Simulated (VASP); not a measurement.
FeO:

```xyz
4
Lattice="4.3300 2.1650 2.1650 2.1650 4.3300 2.1650 2.1650 2.1650 4.3300" Properties=species:S:1:pos:R:3 pbc="T T T"
Fe    0.0000    0.0000    0.0000
Fe    4.3300    4.3300    4.3300
O     2.1964    2.1758    2.1921
O     6.4950    6.4950    6.4950
```

| Item | Value |
| --- | --- |
| Program | VASP 6.6.1 |
| Task | relaxation of the atoms |
| Functional | PBE |
| Potentials or basis | VASP PAW PBE potentials, release 64 (Fe, O) |
| Cutoff | 520 eV |
| k mesh | 3 × 3 × 3 |
| Occupations | fermi-dirac, width 0.1 eV |
| Spin | collinear spin, antiferromagnetic start |
| Starting moments | [3.7, -3.7, 0.0, 0.0] μB |
| Hubbard terms | Fe d U = 4.6 eV |

At the start: pressure 2.2 GPa; volume 10.15 Å³/atom.

Task: Where does the relaxation end?

Result: Over 9 steps the energy falls by 3.7 meV/atom at a fixed cell; space group Fm-3m (No. 225, to 0.1 Å) before and after; moment 0.00 μB per cell.

The path:
| step | energy change (eV) | largest force (eV/Å) | pressure (GPa) |
| --- | --- | --- | --- |
| 1 | 0.0000 | 0.5122 | 2.25 |
| 2 | -0.0125 | 0.1680 | 2.20 |
| 3 | -0.0139 | 0.0834 | 2.21 |
| 4 | -0.0139 | 0.0880 | 2.22 |
| 5 | -0.0144 | 0.0519 | 2.22 |
| 6 | -0.0147 | 0.0247 | 2.23 |
| 7 | -0.0147 | 0.0251 | 2.22 |
| 8 | -0.0148 | 0.0118 | 2.23 |
| 9 | -0.0148 | 0.0072 | 2.23 |

Final structure:
```
Fe O
1.0
     4.33000    2.16500    2.16500
     2.16500    4.33000    2.16500
     2.16500    2.16500    4.33000
Fe O
2 2
Direct
  0.00169 0.99922 0.00117
  0.50168 0.49913 0.50114
  0.25552 0.23957 0.25563
  0.74762 0.75907 0.74656
```

Caveat: the k points lie up to 0.80 Å⁻¹ apart, too coarse for converged energies, forces and pressures.

Cost: the PBE+U relaxation behind this (4 atoms in its input) took 22 min of wall time on one MPI rank of virtual AMD Turin. Launch command: `mpirun -np 1 vasp_std > vasp.out`. The host was shared with other jobs, which can slow a run.
